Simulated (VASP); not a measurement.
# CaTl2H2 (P-3m1) in VASP: single point with PBE

Aim: the single point of CaTl2H2 with PBE.

Program: VASP 6.6.1. These are calculated values, not measurements. Logs are shortened: lines on timing, memory, paths and dates and some standing lists are left out, and cuts for length are marked.

## (1) The cell of the first run

Symmetry: P-3m1, No. 164, trigonal system. The conventional cell has a = 5.145 Å, b = 5.145 Å, c = 5.079 Å, α = 90.00°, β = 90.00°, γ = 120.00°. Within 2.6 Å of Ca (site symmetry -3m) lie 2 H at 1.93 Å. Within 4.1 Å of Tl (site symmetry 3m) lie 6 H at 3.02 to 3.44 Å and 3 Ca at 3.29 Å and 6 Tl at 3.73 to 4.10 Å. H (site symmetry 3m) has 1 H at 1.21 Å within 1.6 Å.

## (2) Single point, PBE

INCAR reads:

```
PREC = Accurate
ENCUT = 500
EDIFF = 1E-6
ISMEAR = 0
SIGMA = 0.1
LREAL = F
LASPH = T
NELM = 120
ALGO = Normal
ISIF = 2
LWAVE = F
LCHARG = F
GGA = PE
NBANDS = 27
GGA_COMPAT = F
```

KPOINTS reads:

```
Automatic mesh
0
Gamma
  6 6 4
```

POSCAR reads:

```
CaTl2H2
1.0
    5.1452492166      0.0000000000      0.0000000000
   -2.5726246083      4.4559165303      0.0000000000
    0.0000000000      0.0000000000      5.0787024563
Ca Tl H
1 2 2
Direct
    0.0000000000      0.0000000000      0.0000000000
    0.3333333333      0.6666666667      0.2775000000
    0.6666666667      0.3333333333      0.7225000000
    0.0000000000      0.0000000000      0.3809000000
    0.0000000000      0.0000000000      0.6191000000
```

Potentials or basis: VASP PAW PBE potentials, release 64 (Ca_sv, Tl_d, H).

Launch:

```
cat potpaw_PBE.64/Ca_sv/POTCAR potpaw_PBE.64/Tl_d/POTCAR potpaw_PBE.64/H/POTCAR > POTCAR
mpirun -np 1 vasp_std > vasp.out
```

OUTCAR:

```text
PREC = Accurate
   ENCUT = 500
   EDIFF = 1E-6
   ISMEAR = 0
   LREAL = F
   LASPH = T
   NELM = 120
   ISIF = 2
   GGA = PE

 ion  position               nearest neighbor table
   1  0.000  0.000  0.000-   4 1.93   5 1.93   2 3.29   3 3.29   2 3.29   3 3.29   3 3.29   2 3.29

   2  0.333  0.667  0.278-   1 3.29   1 3.29   1 3.29   3 3.73   3 3.73   3 3.73   3 4.10   3 4.10
                             3 4.10
   3  0.667  0.333  0.722-   1 3.29   1 3.29   1 3.29   2 3.73   2 3.73   2 3.73   2 4.10   2 4.10
                             2 4.10
   4  0.000  0.000  0.381-   1 1.93
   5  0.000  0.000  0.619-   1 1.93

  LATTYP: Found a hexagonal cell.
 ALAT       =     5.1452492166
 C/A-ratio  =     0.9870663679

  Lattice vectors:

 A1 = (   5.1452492166,   0.0000000000,   0.0000000000)
 A2 = (  -2.5726246083,   4.4559165303,   0.0000000000)
 A3 = (   0.0000000000,   0.0000000000,   5.0787024563)

Analysis of symmetry for initial positions (statically):
=====================================================================
 Subroutine PRICEL returns:
 Original cell was already a primitive cell.

 Routine SETGRP: Setting up the symmetry group for a
 hexagonal supercell.

 Subroutine GETGRP returns: Found 12 space group operations
 (whereof 12 operations were pure point group operations)
 out of a pool of 24 trial point group operations.

The static configuration has the point symmetry D_3d.

Analysis of symmetry for dynamics (positions and initial velocities):
=====================================================================
 Subroutine PRICEL returns:
 Original cell was already a primitive cell.

 Routine SETGRP: Setting up the symmetry group for a
 hexagonal supercell.

 Subroutine GETGRP returns: Found 12 space group operations
 (whereof 12 operations were pure point group operations)
 out of a pool of 24 trial point group operations.

The dynamic configuration has the point symmetry D_3d.

 Subroutine INISYM returns: Found 12 space group operations
 (whereof 12 operations are pure point group operations),
 and found     1 'primitive' translations

----------------------------------------------------------------------------------------

                                     Primitive cell

[... 86 lines left out ...]
   PREC   = accura    normal or accurate (medium, high low for compatibility)
   ISTART =      0    job   : 0-new  1-cont  2-samecut
   ICHARG =      2    charge: 1-file 2-atom 10-const
   ISPIN  =      1    spin polarized calculation?
   LNONCOLLINEAR =      F non collinear calculations
   LSORBIT =      F    spin-orbit coupling
   LASPH  =      T    aspherical Exc in radial PAW
   ENCUT  =  500.0 eV  36.75 Ry    6.06 a.u.   9.38  9.38  9.26*2*pi/ulx,y,z
   NELM   =    120;   NELMIN=  2; NELMDL= -5     # of ELM steps
   EDIFF  = 0.1E-05   stopping-criterion for ELM
   LREAL  =      F    real-space projection
[... 7 lines left out ...]
   TEBEG  =    0.0;   TEEND  =   0.0 temperature during run
   PSTRESS=    0.0 pullay stress
   NELECT =      38.0000    total number of electrons
   NUPDOWN=      -1.0000    fix difference up-down
   EMIN   =  10.00;   EMAX   =-10.00  energy-range for DOS
   EFERMI =   0.00;   METHOD = LEGACY
   ISMEAR =     0;   SIGMA  =   0.10  broadening in eV -4-tet -1-fermi 0-gaus
   EFERMI_NEDOS =   21; number of points for ismear=-14 and -15
   IALGO  =     38    algorithm
   IMIX   =      4    mixing-type and parameters
     AMIX     =   0.40;   BMIX     =  1.00
     AMIX_MAG =   1.60;   BMIX_MAG =  1.00
  volume/ion in A,a.u.               =      23.29       157.15
  Fermi-wavevector in a.u.,A,eV,Ry     =   1.127121  2.129950 17.284871  1.270402
  Thomas-Fermi vector in A             =   2.263806
   LORBIT       =      0    0 simple, 1 ext, 2 COOP (PROOUT), +10 PAW based schemes
   GGA     = PE    functional components
   LHFCALC =     F    Hartree Fock is set to
   AEXX    =    0.0000 exact exchange contribution
   IVDW    =     0    specifies the selected vdW correction
   LEPSILON=     F    determine dielectric tensor
   LRPA    =     F    only Hartree local field effects (RPA)
 non-spin polarized calculation
 Gauss-broadening in eV      SIGMA  =   0.10
  energy-cutoff  :      500.00
  volume of cell :      116.44
 maximum number of plane-waves:      2980
 NGX is ok and might be reduce to    40

 number of electron      38.0000002 magnetization

 Free energy of the ion-electron system (eV)
  ---------------------------------------------------
  ext. energy  EPLUGINS =         0.00000000
  ---------------------------------------------------
  free energy    TOTEN  =       -10.90108859 eV

  energy without entropy =      -10.88371761  energy(sigma->0) =      -10.89240310

 E-fermi :   3.5591     XC(G=0):  -8.7542

 val. band max:        3.5554410783   @ k =   0.3333   0.1667   0.0000
 cond. band min:       3.5693790843   @ k =   0.1667   0.0000   0.5000
 fundamental gap:      0.0139380060
 Fermi energy:         3.5591275010

 k-point     1 :       0.0000    0.0000    0.0000
  band No.  band energies     occupation
      1     -37.7132      2.00000
      2     -18.7984      2.00000
      3     -18.7984      2.00000
      4     -18.7936      2.00000
      5      -8.1923      2.00000
      6      -8.1923      2.00000
[... 709 lines left out ...]
     26       7.0374      0.00000
     27      10.1951      0.00000

------------------------ aborting loop because EDIFF is reached ----------------------------------------

  FORCE on cell =-STRESS in cart. coord.  units (eV):
  Direction    XX          YY          ZZ          XY          YZ          ZX
  --------------------------------------------------------------------------------------
  -------------------------------------------------------------------------------------
  Total       -0.1309778     -0.1309778      1.8904071      0.0000000      0.0000000      0.0000000
  in kB       -1.8022372     -1.8022372     26.0117571      0.0000000      0.0000000      0.0000000
  external PRESSURE =       7.4690942 kB  Pullay stress =       0.0000000 kB

 VOLUME and BASIS-vectors are now :
 -----------------------------------------------------------------------------
  energy-cutoff  :      500.00
  volume of cell :      116.44
      direct lattice vectors                 reciprocal lattice vectors
     5.145249217  0.000000000  0.000000000     0.194354045  0.112210360  0.000000000
    -2.572624608  4.455916530  0.000000000     0.000000000  0.224420721  0.000000000
     0.000000000  0.000000000  5.078702456     0.000000000  0.000000000  0.196900686

 POSITION                                       TOTAL-FORCE (eV/Angst)
 -----------------------------------------------------------------------------------
      0.00000      0.00000      0.00000        -0.000000      0.000000      0.000000
     -0.00000      2.97061      1.40934         0.000000      0.000000      0.421764
      2.57262      1.48531      3.66936        -0.000000     -0.000000     -0.421764
      0.00000      0.00000      1.93448        -0.000000      0.000000      2.477015
      0.00000      0.00000      3.14422        -0.000000     -0.000000     -2.477015
 -----------------------------------------------------------------------------------
    total drift:                               -0.000000     -0.000000      0.000000

  FREE ENERGIE OF THE ION-ELECTRON SYSTEM (eV)
  ---------------------------------------------------
  free  energy   TOTEN  =       -10.9010885876 eV

  energy  without entropy=      -10.8837176059  energy(sigma->0) =      -10.89240310
```

stdout:

```text
POSCAR found type information on POSCAR CaTlH
 POSCAR found :  3 types and       5 ions
 scaLAPACK will be used
 LDA part: xc-table for (Slater+PW92), standard interpolation
 POSCAR, INCAR and KPOINTS ok, starting setup
 FFT: planning ... GRIDC
 FFT: planning ... GRID_SOFT
 FFT: planning ... GRID
 WAVECAR not read
 entering main loop
```

Wall time 66 s (1 thread of Intel Xeon 8481C, shared host); peak memory 0.28 GiB.

Results:

| Item | Value |
| --- | --- |
| Free energy | -10.9011 eV |
| Pressure | 0.7 GPa |
| Largest force | 2.477 eV/Å |
| Band gap on the k mesh | zero (bands 19 and 20 overlap by 2.23 eV) |

Forces on the atoms (eV/Å):
```
Ca   0.000  0.000  0.000
Tl   0.000  0.000  0.422
Tl   0.000  0.000 -0.422
H    0.000  0.000  2.477
H    0.000  0.000 -2.477
```

Levels at points of the mesh, in eV from the Fermi level:
| k point | band 17 | band 18 | band 19 | band 20 | band 21 | band 22 |
| --- | --- | --- | --- | --- | --- | --- |
| (0.00, 0.00, 0.00) | -4.56 | 0.02 | 0.03 | 0.03 | 1.58 | 2.38 |
| (0.50, 0.00, 0.00) | -5.25 | -0.37 | 0.08 | 0.37 | 1.32 | 1.90 |
| (0.00, 0.00, 0.50) | -4.01 | -0.58 | 0.65 | 0.65 | 1.11 | 1.97 |
| (0.50, 0.00, 0.50) | -5.28 | -2.30 | -0.69 | -0.45 | 0.09 | 1.51 |

Caveat: spin-orbit coupling is left out, which moves the levels of the heavy elements; forces of over 1 eV/Å act on the atoms, so gaps and moduli don't describe the material at rest.
